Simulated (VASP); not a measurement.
# B17N18 (a cell with a defect) in VASP: notebook

The runs below take B17N18 (a cell with a defect) through single point, relaxation of the atoms, with PBE.

Everything below comes from runs of VASP 6.6.1. Logs are shortened: lines on timing, memory, paths and dates and some standing lists are left out, and cuts for length are marked.

## 1. The cell of the first run

The cell holds a defect, 35 atoms: a = 7.495 Å, b = 7.495 Å, c = 6.636 Å, α = 90.00°, β = 90.00°, γ = 120.00°.

## 2. Single point, PBE, collinear spin (atoms taken out, then relaxed in part)

The input, INCAR:

```
SYSTEM = B17N18
  PREC = Accurate
  ENCUT = 520
  EDIFF = 1E-7
  ISMEAR = -1
  SIGMA = 0.01
  LREAL = Auto
  LASPH = .True.
  NELM = 150
  ALGO = Normal
  ISIF = 2
  LWAVE = .False.
  LCHARG = .False.
  ISPIN = 2
  MAGMOM = 0 0 0 0 0 0 0 0 0 0 0 0 0 0 0 0 0 0 0 0 0 0 0 0 0 0 0.5 0.5 0 0 0 0 0.5 0 0
  LORBIT = 11
  GGA = PE
  NELECT = 142.0
  NBANDS = 98
  LUSENCCL = .False.
```

The input, KPOINTS:

```
Automatic mesh
0
Gamma
  3 3 3
  0 0 0
```

The input, POSCAR:

```
B17N18
1.0
    7.4947200001      0.0000000000      0.0000000000
   -3.7473600000      6.4906179143      0.0000000000
    0.0000000000      0.0000000000      6.6357000000
B N
17 18
Direct
    0.1104899743      0.5528709572      0.2500000000
    0.1104899743      0.8909523505      0.2500000000
    0.4423809828      0.2228433590      0.2500000000
    0.4423809828      0.5528709572      0.2500000000
    0.4444444444      0.8888888889      0.2500000000
    0.7804623762      0.2228433590      0.2500000000
    0.7777777778      0.5555555556      0.2500000000
    0.7804623762      0.8909523505      0.2500000000
    0.2219043132      0.1114290201      0.7500000000
    0.2219043132      0.4438086264      0.7500000000
    0.2220678587      0.7777005960      0.7500000000
    0.5556327373      0.1112654746      0.7500000000
    0.5553501381      0.4443417357      0.7500000000
    0.5556327373      0.7777005960      0.7500000000
    0.8895247069      0.1114290201      0.7500000000
    0.8889915976      0.4443417357      0.7500000000
    0.8889915976      0.7779831952      0.7500000000
    0.1111111111      0.2222222222      0.7500000000
    0.1110648608      0.5555613347      0.7500000000
    0.1110648608      0.8888368595      0.7500000000
    0.4444964739      0.2222684725      0.7500000000
    0.4444964739      0.5555613347      0.7500000000
    0.4444444444      0.8888888889      0.7500000000
    0.7777719986      0.2222684725      0.7500000000
    0.7777777778      0.5555555556      0.7500000000
    0.7777719986      0.8888368595      0.7500000000
    0.2270913050      0.1062420283      0.2500000000
    0.2270913050      0.4541826100      0.2500000000
    0.2223734986      0.7778534159      0.2500000000
    0.5554799174      0.1109598348      0.2500000000
    0.5567710109      0.4450521721      0.2500000000
    0.5554799174      0.7778534159      0.2500000000
    0.8791507233      0.1062420283      0.2500000000
    0.8882811612      0.4450521721      0.2500000000
    0.8882811612      0.7765623224      0.2500000000
```

Potentials or basis: VASP PAW PBE potentials, release 64 (B, N).

Command:

```console
> cat potpaw_PBE.64/B/POTCAR potpaw_PBE.64/N/POTCAR > POTCAR
> mpirun -np 1 vasp_std > vasp.out
```

OUTCAR:

```text
SYSTEM = B17N18
   PREC = Accurate
   ENCUT = 520
   EDIFF = 1E-7
   ISMEAR = -1
   LREAL = Auto
   LASPH = .True.
   NELM = 150
   ISIF = 2
   ISPIN = 2
   LORBIT = 11
   GGA = PE
   NELECT = 142.0

 ion  position               nearest neighbor table
   1  0.110  0.553  0.250-  28 1.40  34 1.44  29 1.46
   2  0.110  0.891  0.250-  27 1.40  35 1.44  29 1.46
   3  0.442  0.223  0.250-  27 1.40  31 1.44  30 1.46
   4  0.442  0.553  0.250-  28 1.40  31 1.44  32 1.46
   5  0.444  0.889  0.250-  29 1.44  30 1.44  32 1.44
   6  0.780  0.223  0.250-  33 1.40  34 1.44  30 1.46
[... 18 lines left out ...]
  25  0.778  0.556  0.750-  17 1.44  16 1.44  13 1.44
  26  0.778  0.889  0.750-  17 1.44  14 1.44  15 1.44
  27  0.227  0.106  0.250-   2 1.40   3 1.40
  28  0.227  0.454  0.250-   4 1.40   1 1.40
  29  0.222  0.778  0.250-   5 1.44   1 1.46   2 1.46
  30  0.555  0.111  0.250-   5 1.44   3 1.46   6 1.46
  31  0.557  0.445  0.250-   7 1.43   3 1.44   4 1.44
  32  0.555  0.778  0.250-   5 1.44   4 1.46   8 1.46
  33  0.879  0.106  0.250-   8 1.40   6 1.40
  34  0.888  0.445  0.250-   7 1.43   1 1.44   6 1.44
  35  0.888  0.777  0.250-   7 1.43   8 1.44   2 1.44

  LATTYP: Found a hexagonal cell.
 ALAT       =     7.4947200001
 C/A-ratio  =     0.8853833098

  Lattice vectors:

 A1 = (   7.4947200001,   0.0000000000,   0.0000000000)
 A2 = (  -3.7473600000,   6.4906179143,   0.0000000000)
 A3 = (   0.0000000000,   0.0000000000,   6.6357000000)

Analysis of symmetry for initial positions (statically):
=====================================================================
 Subroutine PRICEL returns:
 Original cell was already a primitive cell.

 Routine SETGRP: Setting up the symmetry group for a
 hexagonal supercell.

 Subroutine GETGRP returns: Found 12 space group operations
 (whereof  2 operations were pure point group operations)
 out of a pool of 24 trial point group operations.

The static configuration has the point symmetry C_1h.
 The point group associated with its full space group is D_3h.

Analysis of symmetry for dynamics (positions and initial velocities):
=====================================================================
 Subroutine PRICEL returns:
 Original cell was already a primitive cell.

 Routine SETGRP: Setting up the symmetry group for a
 hexagonal supercell.

 Subroutine GETGRP returns: Found 12 space group operations
 (whereof  2 operations were pure point group operations)
 out of a pool of 24 trial point group operations.
[... 203 lines left out ...]

 Free energy of the ion-electron system (eV)
  ---------------------------------------------------
  ext. energy  EPLUGINS =         0.00000000
  ---------------------------------------------------
  free energy    TOTEN  =      -297.34761781 eV

  energy without entropy =     -297.34761781  energy(sigma->0) =     -297.34761781

 E-fermi :   3.0503     XC(G=0): -10.0205

 val. band max:        2.7917007964   @ k =   0.0000   0.0000   0.0000
 cond. band min:       3.3529756207   @ k =   0.3333   0.3333   0.3333
 fundamental gap:      0.5612748243
 Fermi energy:         3.0503213211

 spin component 1

 k-point     1 :       0.0000    0.0000    0.0000
  band No.  band energies     occupation
      1     -16.1016      1.00000
      2     -15.2004      1.00000
      3     -14.1767      1.00000
      4     -14.1489      1.00000
      5     -14.1489      1.00000
      6     -14.1281      1.00000
[... 505 lines left out ...]
     82       8.8407      0.00000
     83       9.2198      0.00000
 Fermi energy:         3.0503213211

 spin component 2

 k-point     1 :       0.0000    0.0000    0.0000
  band No.  band energies     occupation
      1     -16.0994      1.00000
      2     -15.0844      1.00000
      3     -14.1753      1.00000
      4     -14.1478      1.00000
      5     -14.1478      1.00000
      6     -14.1266      1.00000
[... 505 lines left out ...]
     82       8.8390      0.00000
     83       9.2947      0.00000
 [bands above 83 left out]

------------------------ aborting loop because EDIFF is reached ----------------------------------------

  FORCE on cell =-STRESS in cart. coord.  units (eV):
  Direction    XX          YY          ZZ          XY          YZ          ZX
  --------------------------------------------------------------------------------------
  -------------------------------------------------------------------------------------
  Total       21.1426534     21.1426534     12.6302751      0.0000000     -0.0000000     -0.0000000
  in kB      104.9401963    104.9401963     62.6895560      0.0000000     -0.0000000     -0.0000000
  external PRESSURE =      90.8566496 kB  Pullay stress =       0.0000000 kB

 VOLUME and BASIS-vectors are now :
 -----------------------------------------------------------------------------
  energy-cutoff  :      520.00
  volume of cell :      322.80
      direct lattice vectors                 reciprocal lattice vectors
     7.494720000  0.000000000  0.000000000     0.133427266  0.077034268 -0.000000000
    -3.747360000  6.490617914  0.000000000     0.000000000  0.154068536  0.000000000
     0.000000000  0.000000000  6.635700000     0.000000000 -0.000000000  0.150700002

 POSITION                                       TOTAL-FORCE (eV/Angst)
 -----------------------------------------------------------------------------------
     -1.24372      3.58847      1.65892        -0.007625     -0.010103      0.000000
     -2.51063      5.78283      1.65892        -0.012562     -0.001552      0.000000
      2.48045      1.44639      1.65892        -0.004937      0.011655     -0.000000
      1.24372      3.58847      1.65892         0.007625     -0.010103     -0.000000
     -0.00000      5.76944      1.65892         0.000000      0.000000      0.000000
      5.01427      1.44639      1.65892         0.004937      0.011655      0.000000
[... 27 lines left out ...]
      4.98965      2.88866      1.65892         0.002358     -0.001362      0.000000
      3.74736      5.04037      1.65892         0.000000      0.002723      0.000000
 -----------------------------------------------------------------------------------
    total drift:                               -0.000009      0.000030     -0.000000

  FREE ENERGIE OF THE ION-ELECTRON SYSTEM (eV)
  ---------------------------------------------------
  free  energy   TOTEN  =      -297.3476178112 eV

  energy  without entropy=     -297.3476178112  energy(sigma->0) =     -297.34761781

 total charge

# of ion       s       p       d       tot
------------------------------------------
    1        0.756   1.471   0.000   2.226
    2        0.756   1.471   0.000   2.226
    3        0.756   1.471   0.000   2.226
    4        0.756   1.471   0.000   2.226
    5        0.751   1.457   0.000   2.208
    6        0.756   1.471   0.000   2.226
[... 27 lines left out ...]
   34        1.230   2.812   0.000   4.042
   35        1.230   2.812   0.000   4.042
--------------------------------------------------
tot         34.946  74.639   0.000 109.584

 magnetization (x)

# of ion       s       p       d       tot
------------------------------------------
    1        0.002   0.005   0.000   0.007
    2        0.002   0.005   0.000   0.007
    3        0.002   0.005   0.000   0.007
    4        0.002   0.005   0.000   0.007
    5       -0.001  -0.006   0.000  -0.007
    6        0.002   0.005   0.000   0.007
[... 27 lines left out ...]
   34        0.001   0.012   0.000   0.013
   35        0.001   0.012   0.000   0.013
--------------------------------------------------
tot          0.153   1.427   0.000   1.580
```

It took 1.8 min on 1 × NVIDIA H100 80GB with 1 thread of AMD EPYC 7R13 (Zen 3), shared host; peak memory 1.6 GiB.

What came out:

```yaml
Free_energy: -297.3476 eV
Largest_force: 0.013 eV/Å
Net_moment: 2.00 μB per cell
Site_moments: B +0.01, -0.01, -0.00, +0.00 (each value once); N -0.00, +0.45, +0.06, +0.01 (each value once) μB
Valence_electrons_inside_the_program's_atomic_spheres: B 2.23, 2.21, 2.18, 2.19 (each value once); N 4.04, 3.87, 4.01 (each value once)
```

Forces in eV/Å, atoms in the order of the input:
```
B   -0.008 -0.010  0.000
B   -0.013 -0.002  0.000
B   -0.005  0.012  0.000
B    0.008 -0.010  0.000
B    0.000  0.000  0.000
B    0.005  0.012  0.000
B    0.000  0.000  0.000
B    0.013 -0.002  0.000
B    0.000  0.000  0.000
B    0.000  0.000  0.000
B    0.002  0.001  0.000
B    0.000 -0.002  0.000
B   -0.001 -0.001  0.000
B   -0.002  0.001  0.000
B    0.000  0.000  0.000
B    0.001 -0.001  0.000
B    0.000  0.001  0.000
N    0.000  0.000  0.000
N    0.000  0.000  0.000
N    0.000  0.000  0.000
N    0.000  0.000  0.000
N    0.000  0.000  0.000
N    0.000  0.000  0.000
N    0.000  0.000  0.000
N    0.000  0.000  0.000
N    0.000  0.000  0.000
N   -0.004  0.002  0.000
N    0.000 -0.004  0.000
N    0.000  0.000  0.000
N    0.000  0.001  0.000
N   -0.002 -0.001  0.000
N    0.000  0.000  0.000
N    0.004  0.002  0.000
N    0.002 -0.001  0.000
N    0.000  0.003  0.000
```

Caveat: the cell carries a net charge on a neutralising background, which shifts energy and pressure; the cell differs from its parent crystal (atoms taken out, then relaxed in part); the cell is charged against a uniform background, so pressure and absolute levels hang on convention.

[end of part 1 of 2]
